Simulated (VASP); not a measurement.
A run of VASP 6.6.1 is set up as follows.

INCAR

```
SYSTEM = SnO
ALGO = Normal
DIPOL = 0.5 0.5 0.256
EDIFF = 1E-6
ENCUT = 1000
GGA = PE
GGA_COMPAT = .False.
IDIPOL = 3
ISIF = 2
ISMEAR = 0
IVDW = 12
LASPH = .True.
LCHARG = .False.
LDIPOL = .True.
LREAL = .False.
LWAVE = .False.
NBANDS = 28
NELM = 120
NELMDL = -8
PREC = Accurate
SIGMA = 0.05
```

Contents of KPOINTS:

```
k-points
0
Gamma
  7 7 1
  0 0 0
```

POSCAR

```
SnO
1.0
    3.8201713480      0.0000000000      0.0000000000
    0.0000000000      3.8201713480      0.0000000000
    0.0000000000      0.0000000000     22.2260704682
Sn O
2 2
Direct
    0.5000000000      0.0000000000      0.2024649389
    0.0000000000      0.5000000000      0.3087831132
    0.0000000000      0.0000000000      0.2556240261
    0.5000000000      0.5000000000      0.2556240261
```

Potentials or basis: VASP PAW PBE potentials, release 64 (Sn_d, O_h).

The run is started by

```console
$ cat potpaw_PBE.64/Sn_d/POTCAR potpaw_PBE.64/O_h/POTCAR > POTCAR
$ mpirun -np 1 vasp_std > vasp.out
```

**Question.** Estimate the largest force.

**Answer.** 0.090 eV/Å.

**Question.** Predict the band gap on the k mesh.

**Answer.** 3.06 eV (least direct gap 3.14 eV).

**Question.** What does it give for the dispersion energy per atom?

**Answer.** -0.137 eV.

Forces on the atoms (eV/Å):
```
Sn   0.000  0.000 -0.090
Sn   0.000  0.000  0.090
O    0.000  0.000  0.000
O    0.000  0.000  0.000
```

Caveat: spin-orbit coupling is left out, which moves the levels of the heavy elements.

Timing: the PBE+D3(BJ) single point behind this (4 atoms in its input) took 6.9 min (wall time) on one MPI rank of Intel Xeon Platinum 8259CL (Skylake/Cascade Lake). The host was shared with other jobs.
